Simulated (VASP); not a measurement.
# MoRu2 (P-6m2) in VASP: a series of runs

Runs on MoRu2. Level: PBE. Tasks: single point.

All numbers are computed with VASP 6.6.1; they aren't measurements. Logs are shortened: lines on timing, memory, paths and dates and some standing lists are left out, and cuts for length are marked.

**1. The cell of the first run**

It takes space group P-6m2 (No. 187, hexagonal). The conventional cell has a = 2.747 Å, b = 2.747 Å, c = 13.252 Å, α = 90.00°, β = 90.00°, γ = 120.00°. Within 3.6 Å of Mo (site symmetry 3m) lie 6 Ru at 2.72 to 2.75 Å and 6 Mo at 2.75 Å. Ru (site symmetry -6m2) has 12 Ru at 2.68 to 2.75 Å within 3.5 Å. Within 3.6 Å of Ru (site symmetry -6m2) lie 6 Ru at 2.75 Å and 6 Mo at 2.75 Å. Within 3.5 Å of Ru (site symmetry 3m) lie 9 Ru at 2.68 to 2.75 Å and 3 Mo at 2.72 Å.

**2. Single point, PBE, collinear spin, ferromagnetic start**

The input, INCAR:

```
ALGO     = Normal         # electronic algorithm
EDIFF    = 1E-6           # SCF threshold, eV
ENCUT    = 520            # plane-wave cutoff, eV
GGA      = PE             # functional
ISIF     = 2              # what is computed and relaxed
ISMEAR   = 0              # smearing method
ISPIN    = 2              # spin polarisation
LASPH    = T              # aspherical terms in the spheres
LCHARG   = F              # write CHGCAR
LMAXMIX  = 4              # l up to which the mixer works
LORBIT   = 11             # projections on sites
LREAL    = F              # projectors in reciprocal space
LWAVE    = F              # write WAVECAR
MAGMOM   = 1 1 1 1 1 1    # initial moments
NBANDS   = 55             # bands
NELM     = 150            # most SCF steps
PREC     = Accurate       # precision mode
SIGMA    = 0.1            # smearing width, eV
```

The input, KPOINTS:

```
k-points
0
Gamma
  6 6 2
```

The input, POSCAR:

```
MoRu2
1.0
    2.7473128344      0.0000000000      0.0000000000
   -1.3736564172      2.3792427067      0.0000000000
    0.0000000000      0.0000000000     13.2518612205
Mo Ru
2 4
Direct
    0.3333333333      0.6666666667      0.8300582935
    0.3333333333      0.6666666667      0.1699417065
    0.3333333333      0.6666666667      0.5000000000
    0.6666666667      0.3333333333      0.0000000000
    0.6666666667      0.3333333333      0.3366864970
    0.6666666667      0.3333333333      0.6633135030
```

Potentials or basis: VASP PAW PBE potentials, release 64 (Mo_sv, Ru_pv).

On the command line:

```sh
> cat potpaw_PBE.64/Mo_sv/POTCAR potpaw_PBE.64/Ru_pv/POTCAR > POTCAR
> mpirun -np 1 vasp_std > vasp.out
```

OUTCAR:

```text
EDIFF = 1E-6
   ENCUT = 520
   GGA = PE
   ISIF = 2
   ISMEAR = 0
   ISPIN = 2
   LASPH = T
   LORBIT = 11
   LREAL = F
   NELM = 150
   PREC = Accurate

 ion  position               nearest neighbor table
   1  0.333  0.667  0.830-   6 2.72   6 2.72   6 2.72   4 2.75   4 2.75   4 2.75
   2  0.333  0.667  0.170-   5 2.72   5 2.72   5 2.72   4 2.75   4 2.75   4 2.75
   3  0.333  0.667  0.500-   5 2.68   6 2.68   5 2.68   6 2.68   5 2.68   6 2.68
   4  0.667  0.333  0.000-   1 2.75   2 2.75   1 2.75   2 2.75   1 2.75   2 2.75
   5  0.667  0.333  0.337-   3 2.68   3 2.68   3 2.68   2 2.72   2 2.72   2 2.72
   6  0.667  0.333  0.663-   3 2.68   3 2.68   3 2.68   1 2.72   1 2.72   1 2.72

  LATTYP: Found a hexagonal cell.
 ALAT       =     2.7473128344
 C/A-ratio  =     4.8235719844

  Lattice vectors:

 A1 = (   2.7473128344,   0.0000000000,   0.0000000000)
 A2 = (  -1.3736564172,   2.3792427067,   0.0000000000)
 A3 = (   0.0000000000,   0.0000000000,  13.2518612205)

Analysis of symmetry for initial positions (statically):
=====================================================================
 Subroutine PRICEL returns:
 Original cell was already a primitive cell.

 Routine SETGRP: Setting up the symmetry group for a
 hexagonal supercell.

 Subroutine GETGRP returns: Found 12 space group operations
 (whereof 12 operations were pure point group operations)
 out of a pool of 24 trial point group operations.

The static configuration has the point symmetry D_3h.

Analysis of symmetry for dynamics (positions and initial velocities):
=====================================================================
 Subroutine PRICEL returns:
 Original cell was already a primitive cell.

 Routine SETGRP: Setting up the symmetry group for a
 hexagonal supercell.

 Subroutine GETGRP returns: Found 12 space group operations
 (whereof 12 operations were pure point group operations)
 out of a pool of 24 trial point group operations.

The dynamic configuration has the point symmetry D_3h.

Analysis of structural, dynamic, and magnetic symmetry:
=====================================================================
 Subroutine PRICEL returns:
 Original cell was already a primitive cell.

 Routine SETGRP: Setting up the symmetry group for a
 hexagonal supercell.

 Subroutine GETGRP returns: Found 12 space group operations
 (whereof 12 operations were pure point group operations)
 out of a pool of 24 trial point group operations.

The overall configuration has the point symmetry D_3h.
[... 130 lines left out ...]
  volume of cell :       86.62
 maximum number of plane-waves:      2342
   NGX = 11   NGY = 11   NGZ = 49

 number of electron      84.0000002 magnetization       0.0021667

 number of electron      84.0000002 magnetization      -0.0001455

 Free energy of the ion-electron system (eV)
  ---------------------------------------------------
  ext. energy  EPLUGINS =         0.00000000
  ---------------------------------------------------
  free energy    TOTEN  =       -58.44201851 eV

  energy without entropy =      -58.41663273  energy(sigma->0) =      -58.42932562

 E-fermi :  12.2491     XC(G=0): -13.7716

 val. band max:       12.2096837463   @ k =   0.3333   0.0000   0.5000
 cond. band min:      12.2660856389   @ k =   0.3333   0.3333   0.5000
 fundamental gap:      0.0564018926
 Fermi energy:        12.2490743972

 spin component 1

 k-point     1 :       0.0000    0.0000    0.0000
  band No.  band energies     occupation
      1     -48.5107      1.00000
      2     -48.5099      1.00000
      3     -30.9038      1.00000
      4     -30.4706      1.00000
      5     -30.2952      1.00000
      6     -30.2791      1.00000
[... 787 lines left out ...]
     53      20.1421      0.00000
     54      20.3540      0.00000
 Fermi energy:        12.2490743972

 spin component 2

 k-point     1 :       0.0000    0.0000    0.0000
  band No.  band energies     occupation
      1     -48.5106      1.00000
      2     -48.5097      1.00000
      3     -30.9039      1.00000
      4     -30.4707      1.00000
      5     -30.2952      1.00000
      6     -30.2792      1.00000
[... 787 lines left out ...]
     53      20.1419      0.00000
     54      20.3541      0.00000
 [bands above 54 left out]

------------------------ aborting loop because EDIFF is reached ----------------------------------------

  FORCE on cell =-STRESS in cart. coord.  units (eV):
  Direction    XX          YY          ZZ          XY          YZ          ZX
  --------------------------------------------------------------------------------------
  -------------------------------------------------------------------------------------
  Total        0.0642290      0.0642290      0.0719950      0.0000000      0.0000000      0.0000000
  in kB        1.1880050      1.1880050      1.3316463      0.0000000      0.0000000      0.0000000
  external PRESSURE =       1.2358854 kB  Pullay stress =       0.0000000 kB

 VOLUME and BASIS-vectors are now :
 -----------------------------------------------------------------------------
  energy-cutoff  :      520.00
  volume of cell :       86.62
      direct lattice vectors                 reciprocal lattice vectors
     2.747312834  0.000000000  0.000000000     0.363992039  0.210150902  0.000000000
    -1.373656417  2.379242707  0.000000000     0.000000000  0.420301803  0.000000000
     0.000000000  0.000000000 13.251861221     0.000000000  0.000000000  0.075461098

 POSITION                                       TOTAL-FORCE (eV/Angst)
 -----------------------------------------------------------------------------------
     -0.00000      1.58616     10.99982         0.000000      0.000000      0.007511
     -0.00000      1.58616      2.25204         0.000000      0.000000     -0.007511
     -0.00000      1.58616      6.62593        -0.000000      0.000000      0.000000
      1.37366      0.79308      0.00000        -0.000000      0.000000      0.000000
      1.37366      0.79308      4.46172         0.000000     -0.000000      0.029140
      1.37366      0.79308      8.79014         0.000000     -0.000000     -0.029140
 -----------------------------------------------------------------------------------
    total drift:                                0.000000     -0.000000     -0.000000

  FREE ENERGIE OF THE ION-ELECTRON SYSTEM (eV)
  ---------------------------------------------------
  free  energy   TOTEN  =       -58.4420185075 eV

  energy  without entropy=      -58.4166327345  energy(sigma->0) =      -58.42932562

 total charge

# of ion       s       p       d       tot
------------------------------------------
    1        2.386   6.195   3.971  12.552
    2        2.386   6.195   3.971  12.552
    3        0.394   6.286   5.909  12.589
    4        0.404   6.281   5.967  12.652
    5        0.400   6.291   5.945  12.636
    6        0.400   6.291   5.945  12.636
--------------------------------------------------
tot          6.370  37.539  31.709  75.619

 magnetization (x)

# of ion       s       p       d       tot
------------------------------------------
    1        0.000   0.000   0.000   0.000
    2        0.000   0.000   0.000   0.000
    3        0.000  -0.000  -0.000  -0.000
    4       -0.000   0.000  -0.000  -0.000
    5       -0.000  -0.000  -0.000  -0.000
    6       -0.000  -0.000  -0.000  -0.000
--------------------------------------------------
tot          0.000   0.000   0.000   0.000
```

OSZICAR:

```text
N       E                     dE             d eps       ncg     rms          rms(c)
DAV:   1     0.109003511586E+04    0.10900E+04   -0.50798E+04  3080   0.168E+03
DAV:   2    -0.228522961518E+02   -0.11129E+04   -0.10768E+04  3248   0.543E+02
DAV:   3    -0.613135223734E+02   -0.38461E+02   -0.36695E+02  3428   0.107E+02
[... 15 lines left out ...]
DAV:  19    -0.584420031114E+02   -0.30479E-04   -0.72241E-05  3636   0.380E-02    0.376E-02
DAV:  20    -0.584420123688E+02   -0.92574E-05   -0.10240E-05  3057   0.139E-02    0.224E-02
DAV:  21    -0.584420164158E+02   -0.40470E-05   -0.43006E-06  2891   0.928E-03    0.906E-03
DAV:  22    -0.584420177271E+02   -0.13113E-05   -0.12476E-06  1930   0.539E-03    0.528E-03
DAV:  23    -0.584420185075E+02   -0.78037E-06   -0.34349E-07  1675   0.268E-03
   1 F= -.58442019E+02 E0= -.58429326E+02  d E =-.253858E-01  mag=     0.0001
```

stdout:

```text
POSCAR found type information on POSCAR MoRu
 POSCAR found :  2 types and       6 ions
 scaLAPACK will be used
 LDA part: xc-table for (Slater+PW92), standard interpolation
 POSCAR, INCAR and KPOINTS ok, starting setup
 FFT: planning ... GRIDC
 FFT: planning ... GRID_SOFT
 FFT: planning ... GRID
 WAVECAR not read
 entering main loop
```

Wall time 1.7 min (1 thread of Intel Xeon 6975P-C (Granite Rapids), shared host); peak memory 0.28 GiB.

Results:

```
Free energy                                           : -58.4420 eV
Pressure                                              : 0.1 GPa
Largest force                                         : 0.029 eV/Å
Band gap on the k mesh                                : zero (filled and empty bands overlap)
Net moment                                            : 0.00 μB per cell
Valence electrons inside the program's atomic spheres : Mo 12.55; Ru 12.59, 12.65, 12.64 (each value once)
```

Forces in eV/Å, atoms in the order of the input:
```
Mo   0.000  0.000  0.008
Mo   0.000  0.000 -0.008
Ru   0.000  0.000  0.000
Ru   0.000  0.000  0.000
Ru   0.000  0.000  0.029
Ru   0.000  0.000 -0.029
```

Levels at points of the mesh, in eV from the Fermi level:
Spin up:
```
           k point  band 38  band 39  band 40  band 41  band 42  band 43  band 44  band 45
(0.00, 0.00, 0.00)    -1.19    -1.19    -0.94    -0.84    -0.70    -0.70    -0.69    -0.69
(0.50, 0.00, 0.00)    -0.29    -0.17     0.62     1.41     1.67     1.74     1.80     2.04
(0.00, 0.00, 0.50)    -1.59    -1.08    -1.08    -0.98    -0.98    -0.26    -0.26    -0.07
(0.50, 0.00, 0.50)     0.20     0.41     0.53     0.80     1.48     1.49     1.72     1.75
```
Spin down:
```tsv
k point	band 38	band 39	band 40	band 41	band 42	band 43	band 44	band 45
(0.00, 0.00, 0.00)	-1.19	-1.19	-0.94	-0.84	-0.70	-0.70	-0.69	-0.69
(0.50, 0.00, 0.00)	-0.29	-0.17	0.62	1.41	1.67	1.74	1.80	2.04
(0.00, 0.00, 0.50)	-1.59	-1.08	-1.08	-0.98	-0.98	-0.26	-0.26	-0.07
(0.50, 0.00, 0.50)	0.20	0.41	0.53	0.80	1.48	1.49	1.72	1.75
```

Caveat: the k points lie up to 0.44 Å⁻¹ apart, too coarse for converged energies and pressures of a metal.

(Part 1 of 2 ends here.)

The gap in the log of VASP goes by the Fermi energy; the results here count the filled bands.